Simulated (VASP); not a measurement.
Write the native input for VASP 6.6.1 that does the following.

| Property | Result |
| --- | --- |
| Task | single point |
| Functional | PBE |
| Potentials or basis | VASP PAW PBE potentials, release 64 (Cd, Te) |
| Cutoff | 520 eV |
| k mesh | 6 × 6 × 4 |
| Occupations | fermi-dirac, width 0.02 eV |
| Spin | no spin polarisation |
| Dipole correction | no |
| Further INCAR settings | ALGO = Normal; EDIFF = 1e-06; NBANDS = 26 |

The structure of CdTe lies in POSCAR:

```
CdTe
1.0
    4.9396267885      0.0000000000      0.0000000000
   -2.4698133942      4.2778422840      0.0000000000
    0.0000000000      0.0000000000      6.6200830321
Cd Te
2 2
Direct
    0.3333333333      0.6666666667      0.2500000000
    0.6666666667      0.3333333333      0.7500000000
    0.6666666667      0.3333333333      0.2500000000
    0.3333333333      0.6666666667      0.7500000000
```

The input as run:

INCAR

```
  PREC = Accurate
  ENCUT = 520
  EDIFF = 1E-6
  ISMEAR = -1
  SIGMA = 0.02
  LREAL = False
  LASPH = True
  NELM = 80
  ALGO = Normal
  ISIF = 2
  LWAVE = False
  LCHARG = False
  GGA = PE
  NBANDS = 26
```

KPOINTS

```
Automatic mesh
0
Gamma
  6 6 4
```

Potentials or basis: VASP PAW PBE potentials, release 64 (Cd, Te).

Launch:

```bash
$ cat potpaw_PBE.64/Cd/POTCAR potpaw_PBE.64/Te/POTCAR > POTCAR
$ mpirun -np 1 vasp_std > vasp.out
```

Results of the run:

* Pressure: 0.1 GPa
* Band gap on the k mesh: zero (bands 18 and 19 overlap by 0.03 eV)

Caveat: semilocal functionals underestimate gaps, and a narrow one can read as zero; spin-orbit coupling is left out, which moves the levels of the heavy elements.

It took 110 s on 1 thread of Intel Xeon 8259CL, with other jobs on the host, peak memory 0.3 GiB.
